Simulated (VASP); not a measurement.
# V (P6/mmm) in VASP: a series of runs, part 2 of 2

VASP 6.6.1.

## Step 3: Single point, PBE

The input, INCAR:

```
  ALGO = Normal
  EDIFF = 1E-6
  ENCUT = 500
  GGA = PE
  GGA_COMPAT = False
  ISIF = 2
  ISMEAR = -1
  LASPH = True
  LCHARG = True
  LELF = True
  LREAL = False
  LVHAR = True
  LWAVE = False
  NBANDS = 12
  NELM = 120
  PREC = Accurate
  SIGMA = 0.05
```

The input, KPOINTS:

```
k-points
0
Gamma
  20 20 18
```

The input, POSCAR:

```
V
1.0
    2.1748837328      0.0000000000      0.0000000000
   -1.0874418664      1.8835045629      0.0000000000
    0.0000000000      0.0000000000      2.0422313119
V
1
Direct
    0.0000000000      0.0000000000      0.0000000000
```

Potentials or basis: VASP PAW PBE potentials, release 64 (V_sv).

The run is started by

```sh
$ cat potpaw_PBE.64/V_sv/POTCAR > POTCAR
$ mpirun -np 1 vasp_std > vasp.out
```

OUTCAR:

```text
EDIFF = 1E-6
   ENCUT = 500
   GGA = PE
   ISIF = 2
   ISMEAR = -1
   LASPH = True
   LREAL = False
   NELM = 120
   PREC = Accurate

 ion  position               nearest neighbor table
   1  0.000  0.000  0.000-

  LATTYP: Found a hexagonal cell.
 ALAT       =     2.1748837328
 C/A-ratio  =     0.9390071207

  Lattice vectors:

 A1 = (   2.1748837328,   0.0000000000,   0.0000000000)
 A2 = (  -1.0874418664,   1.8835045629,   0.0000000000)
 A3 = (   0.0000000000,   0.0000000000,   2.0422313119)

Analysis of symmetry for initial positions (statically):
=====================================================================
 Subroutine PRICEL returns:
 Original cell was already a primitive cell.

 Routine SETGRP: Setting up the symmetry group for a
 hexagonal supercell.

 Subroutine GETGRP returns: Found 24 space group operations
 (whereof 24 operations were pure point group operations)
 out of a pool of 24 trial point group operations.

The static configuration has the point symmetry D_6h.

Analysis of symmetry for dynamics (positions and initial velocities):
=====================================================================
 Subroutine PRICEL returns:
 Original cell was already a primitive cell.

 Routine SETGRP: Setting up the symmetry group for a
 hexagonal supercell.

 Subroutine GETGRP returns: Found 24 space group operations
 (whereof 24 operations were pure point group operations)
 out of a pool of 24 trial point group operations.

The dynamic configuration has the point symmetry D_6h.

 Subroutine INISYM returns: Found 24 space group operations
 (whereof 24 operations are pure point group operations),
 and found     1 'primitive' translations

----------------------------------------------------------------------------------------

                                     Primitive cell

  volume of cell :       8.3658

  direct lattice vectors                    reciprocal lattice vectors
     2.174883733  0.000000000  0.000000000     0.459794694  0.265462590  0.000000000
    -1.087441866  1.883504563  0.000000000     0.000000000  0.530925180  0.000000000
     0.000000000  0.000000000  2.042231312     0.000000000  0.000000000  0.489660497

  length of vectors
     2.174883733  2.174883733  2.042231312     0.530925180  0.530925180  0.489660497

  position of ions in fractional coordinates (direct lattice)
     0.000000000  0.000000000  0.000000000

  ion indices of the primitive-cell ions
   primitive index   ion index
                 1           1

----------------------------------------------------------------------------------------

 KPOINTS: k-points

Automatic generation of k-mesh.
 Grid dimensions read from file:
 generate k-points for:   20   20   18

 Generating k-lattice:

  Cartesian coordinates                     Fractional coordinates (reciprocal lattice)
     0.022989735  0.013273130  0.000000000     0.050000000  0.000000000  0.000000000
     0.000000000  0.026546259  0.000000000     0.000000000  0.050000000  0.000000000
     0.000000000  0.000000000  0.027203361     0.000000000  0.000000000  0.055555556

  Length of vectors
     0.026546259  0.026546259  0.027203361

  Shift w.r.t. Gamma in fractional coordinates (k-lattice)
     0.000000000  0.000000000  0.000000000

 Subroutine IBZKPT returns following result:
 ===========================================

 Found    440 irreducible k-points:

 Following reciprocal coordinates:
            Coordinates               Weight
  0.000000  0.000000  0.000000      1.000000
  0.050000  0.000000  0.000000      6.000000
  0.100000  0.000000  0.000000      6.000000
  0.150000  0.000000  0.000000      6.000000
  0.200000  0.000000  0.000000      6.000000
  0.250000  0.000000  0.000000      6.000000
[... 16 lines left out ...]
  0.200000  0.100000  0.000000     12.000000
  0.250000  0.100000  0.000000     12.000000
 [... further k-points ...]
   k-points           NKPTS =    440   k-points in BZ     NKDIM =    440   number of bands    NBANDS=     12
   number of dos      NEDOS =    301   number of ions     NIONS =      1
   total plane-waves  NPLWV =   4096
   dimension x,y,z NGX =    16 NGY =   16 NGZ =   16
   dimension x,y,z NGXF=    32 NGYF=   32 NGZF=   32
   ions per type =               1
   NGX,Y,Z   is equivalent  to a cutoff of  12.23, 12.23, 13.02 a.u.
   NGXF,Y,Z  is equivalent  to a cutoff of  24.46, 24.46, 26.05 a.u.
 SYSTEM =  unknown system
   PREC   = accura    normal or accurate (medium, high low for compatibility)
   ISTART =      0    job   : 0-new  1-cont  2-samecut
   ICHARG =      2    charge: 1-file 2-atom 10-const
   ISPIN  =      1    spin polarized calculation?
   LNONCOLLINEAR =      F non collinear calculations
   LSORBIT =      F    spin-orbit coupling
   LASPH  =      T    aspherical Exc in radial PAW
   ENCUT  =  500.0 eV  36.75 Ry    6.06 a.u.   3.97  3.97  3.72*2*pi/ulx,y,z
   NELM   =    120;   NELMIN=  2; NELMDL= -5     # of ELM steps
   EDIFF  = 0.1E-05   stopping-criterion for ELM
   LREAL  =      F    real-space projection
   EDIFFG = 0.1E-04   stopping-criterion for IOM
   NSW    =      0    number of steps for IOM
   IBRION =     -1    ionic relax: 0-MD 1-quasi-New 2-CG
   NFREE  =      0    steps in history (QN), initial steepest desc. (CG)
   ISIF   =      2    stress and relaxation
   ISYM   =      2    0-nonsym 1-usesym 2-fastsym
   POTIM  = 0.5000    time-step for ionic-motion
   TEBEG  =    0.0;   TEEND  =   0.0 temperature during run
   PSTRESS=    0.0 pullay stress
   NELECT =      13.0000    total number of electrons
   NUPDOWN=      -1.0000    fix difference up-down
   EMIN   =  10.00;   EMAX   =-10.00  energy-range for DOS
   EFERMI =   0.00;   METHOD = LEGACY
   ISMEAR =    -1;   SIGMA  =   0.05  broadening in eV -4-tet -1-fermi 0-gaus
   EFERMI_NEDOS =   21; number of points for ismear=-14 and -15
   IALGO  =     38    algorithm
   IMIX   =      4    mixing-type and parameters
     AMIX     =   0.40;   BMIX     =  1.00
     AMIX_MAG =   1.60;   BMIX_MAG =  1.00
  volume/ion in A,a.u.               =       8.37        56.46
  Fermi-wavevector in a.u.,A,eV,Ry     =   1.896211  3.583320 48.921343  3.595617
  Thomas-Fermi vector in A             =   2.936279
   LORBIT       =      0    0 simple, 1 ext, 2 COOP (PROOUT), +10 PAW based schemes
   GGA     = PE    functional components
   LHFCALC =     F    Hartree Fock is set to
   AEXX    =    0.0000 exact exchange contribution
   IVDW    =     0    specifies the selected vdW correction
   LEPSILON=     F    determine dielectric tensor
   LRPA    =     F    only Hartree local field effects (RPA)
 non-spin polarized calculation
  energy-cutoff  :      500.00
  volume of cell :        8.37
 maximum number of plane-waves:       222
 NGX is ok and might be reduce to    16

 number of electron      12.9999993 magnetization

 Free energy of the ion-electron system (eV)
  ---------------------------------------------------
  ext. energy  EPLUGINS =         0.00000000
  ---------------------------------------------------
  free energy    TOTEN  =        -5.81134809 eV

  energy without entropy =       -5.80444609  energy(sigma->0) =       -5.80789709

 E-fermi :  17.5204     XC(G=0): -15.6587

 val. band max:       17.5182255704   @ k =   0.4000   0.2000   0.1667
 cond. band min:      17.5332976389   @ k =   0.4000   0.1000   0.3889
 fundamental gap:      0.0150720685
 Fermi energy:        17.5204413933

 k-point     1 :       0.0000    0.0000    0.0000
  band No.  band energies     occupation
      1     -47.2344      2.00000
      2     -18.4451      2.00000
      3     -18.4451      2.00000
      4     -18.4082      2.00000
      5      10.4182      2.00000
      6      12.7633      2.00000
      7      17.3135      1.96862
      8      17.3135      1.96862
      9      23.6678      0.00000
     10      23.6678      0.00000
     11      38.2393      0.00000
     12      43.3279      0.00000
[... 331 lines left out ...]
 k-point    24 :       0.2500    0.1000    0.0000
  band No.  band energies     occupation
      1     -46.4718      2.00000
      2     -21.1612      2.00000
      3     -19.2249      2.00000
      4     -18.0768      2.00000
      5      13.1826      2.00000
      6      14.1095      2.00000
      7      16.6606      2.00000
      8      20.8438      0.00000
      9      22.0397      0.00000
     10      22.9361      0.00000
     11      37.1552      0.00000
     12      41.2790      0.00000

 [... further k-points ...]

------------------------ aborting loop because EDIFF is reached ----------------------------------------

  FORCE on cell =-STRESS in cart. coord.  units (eV):
  Direction    XX          YY          ZZ          XY          YZ          ZX
  --------------------------------------------------------------------------------------
  -------------------------------------------------------------------------------------
  Total       11.7964477     11.7964477     11.9980774      0.0000000      0.0000000      0.0000000
  in kB     2259.1973947   2259.1973948   2297.8125131      0.0000000      0.0000000      0.0000000
  external PRESSURE =    2272.0691009 kB  Pullay stress =       0.0000000 kB

 VOLUME and BASIS-vectors are now :
 -----------------------------------------------------------------------------
  energy-cutoff  :      500.00
  volume of cell :        8.37
      direct lattice vectors                 reciprocal lattice vectors
     2.174883733  0.000000000  0.000000000     0.459794694  0.265462590  0.000000000
    -1.087441866  1.883504563  0.000000000     0.000000000  0.530925180  0.000000000
     0.000000000  0.000000000  2.042231312     0.000000000  0.000000000  0.489660497

 POSITION                                       TOTAL-FORCE (eV/Angst)
 -----------------------------------------------------------------------------------
      0.00000      0.00000      0.00000        -0.000000      0.000000      0.000000
 -----------------------------------------------------------------------------------
    total drift:                               -0.000000      0.000000      0.000000

  FREE ENERGIE OF THE ION-ELECTRON SYSTEM (eV)
  ---------------------------------------------------
  free  energy   TOTEN  =        -5.8113480854 eV

  energy  without entropy=       -5.8044460888  energy(sigma->0) =       -5.80789709
```

OSZICAR:

```text
N       E                     dE             d eps       ncg     rms          rms(c)
DAV:   1     0.824500411144E+02    0.82450E+02   -0.68398E+03 10736   0.124E+03
DAV:   2    -0.525954306313E+01   -0.87710E+02   -0.84252E+02 10952   0.324E+02
DAV:   3    -0.618435328879E+01   -0.92481E+00   -0.92297E+00 11280   0.387E+01
DAV:   4    -0.618774408583E+01   -0.33908E-02   -0.33907E-02 11420   0.244E+00
DAV:   5    -0.618777247246E+01   -0.28387E-04   -0.28387E-04 11188   0.211E-01    0.380E+01
DAV:   6    -0.584078400454E+01    0.34699E+00   -0.50412E-01 10736   0.129E+01    0.168E+01
DAV:   7    -0.581330506305E+01    0.27479E-01   -0.57825E-02 11176   0.409E+00    0.344E+00
DAV:   8    -0.581148598866E+01    0.18191E-02   -0.13267E-02 10644   0.198E+00    0.132E-01
DAV:   9    -0.581135848953E+01    0.12750E-03   -0.19282E-04 11368   0.245E-01    0.202E-02
DAV:  10    -0.581135049544E+01    0.79941E-05   -0.62143E-06 10892   0.339E-02    0.709E-03
DAV:  11    -0.581134871120E+01    0.17842E-05   -0.28561E-07  5936   0.795E-03    0.206E-03
DAV:  12    -0.581134808545E+01    0.62575E-06   -0.24222E-08  5432   0.218E-03
   1 F= -.58113481E+01 E0= -.58078971E+01  d E =-.690200E-02
```

It took 14 s on 1 thread of Intel Xeon 8481C, shared host; peak memory 0.15 GiB.

What came out:

```yaml
Free_energy: -5.8113 eV
Pressure: 227.2 GPa
Band_gap_on_the_k_mesh: zero (an odd number of electrons rules out a gap without spin polarisation)
```

Caveat: atoms lie so close that the PAW spheres overlap strongly, which falsifies energies and pressures; the cell stands under pressure.

## Step 4: Single point, PBE

The input, INCAR:

```
PREC = Accurate
ENCUT = 500
EDIFF = 1E-6
ISMEAR = -1
SIGMA = 0.05
LREAL = F
LASPH = T
NELM = 120
ALGO = Normal
ISIF = 2
LWAVE = F
LCHARG = F
GGA = PE
NBANDS = 12
GGA_COMPAT = F
```

The input, KPOINTS:

```
Automatic mesh
0
Gamma
  20 20 18
```

The input, POSCAR:

```
V
1.0
    2.1750008360      0.0000000000      0.0000000000
   -1.0875004180      1.8836059772      0.0000000000
    0.0000000000      0.0000000000      2.0424778333
V
1
Direct
    0.0000000000      0.0000000000      0.0000000000
```

The run is started by

```sh
$ cat potpaw_PBE.64/V_sv/POTCAR > POTCAR
$ mpirun -np 1 vasp_std > vasp.out
```

Run time: 20 s. Hardware: 1 thread of Intel Xeon 8481C, shared host; peak memory 0.15 GiB.

Results (log left out):

```yaml
Free_energy: -5.8141 eV
Pressure: 227.0 GPa
Band_gap_on_the_k_mesh: zero (an odd number of electrons rules out a gap without spin polarisation)
```

Stress tensor (GPa, compression positive):
```
225.76   0.00   0.00
  0.00 225.76   0.00
  0.00   0.00 229.52
```

Levels at points of the mesh, in eV from the Fermi level:
```
           k point  band 4  band 5  band 6  band 7  band 8  band 9
(0.00, 0.00, 0.00)  -35.93   -7.10   -4.76   -0.21   -0.21    6.15
(0.50, 0.00, 0.00)  -35.45   -6.01   -2.32    2.14    3.22    5.35
(0.00, 0.00, 0.50)  -35.55   -2.48    0.96    0.96    1.07    2.19
(0.50, 0.00, 0.50)  -36.34   -7.56   -3.56    0.38    6.90    8.21
```

Caveat: atoms lie so close that the PAW spheres overlap strongly, which falsifies energies and pressures; the cell stands under pressure.
